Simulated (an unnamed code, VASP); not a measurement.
## TaGe3Pt2 in VASP and in the unnamed code

```
CELL_PARAMETERS angstrom
3.69282 0.00000 0.00000
0.00000 3.69282 0.00000
0.00000 0.00000 7.50928
ATOMIC_POSITIONS crystal
Ta 0.00000 0.00000 0.00000
Ge 0.00000 0.50000 0.35427
Ge 0.50000 0.00000 0.64573
Ge 0.50000 0.50000 0.00000
Pt 0.00000 0.50000 0.69997
Pt 0.50000 0.00000 0.30003
```

Alike in both runs: task relaxation of cell and atoms; functional PBE; k mesh 8 × 8 × 4; occupations gaussian, width 0.1 eV; no spin polarisation.

|  | VASP | unnamed code |
| --- | --- | --- |
| version | VASP 6.6.1 | unnamed code |
| potentials or method | VASP PAW PBE potentials, release 64 (Ta_pv, Ge_d, Pt) | scalar-relativistic, plane waves, PAW |
| plane-wave cutoff (eV) | 500 | 420 |
| valence electrons in the cell | 73 | 91 |

VASP gave:

| Property | Result |
| --- | --- |
| gap on the k mesh at the Fermi level, each at its own relaxed structure (eV) | none |
| relaxed volume (Å³/atom) | 17.10 |
| relaxed length of the cell vector where the two differ most in proportion (Å) | 7.419 |

Estimate the unnamed code's values.

gap on the k mesh at the Fermi level, each at its own relaxed structure (eV): none; relaxed volume (Å³/atom): 17.09; relaxed length of the cell vector where the two differ most in proportion (Å): 7.413.

A gap of «none» marks a metal or a gap that the smearing closes. VASP's potentials hold 73 valence electrons a cell and the unnamed code's 91, so a difference there can come from the potentials and not from the codes.

Neither program's run includes spin-orbit coupling.

Time and hardware:

- unnamed code: 136 s of wall time on 1 thread of an Intel Xeon Platinum 8375C (Ice Lake), started by `dft run input.yaml --threads 1 --pin off --max-ram 2560MiB --backend cpu --events-out ev --progress --plain --runs-dir out`.

Each time is that of a single run on a shared host, so it is rough. The unnamed code's time covers its whole relaxation, of 6 steps. The unnamed code was a development build.
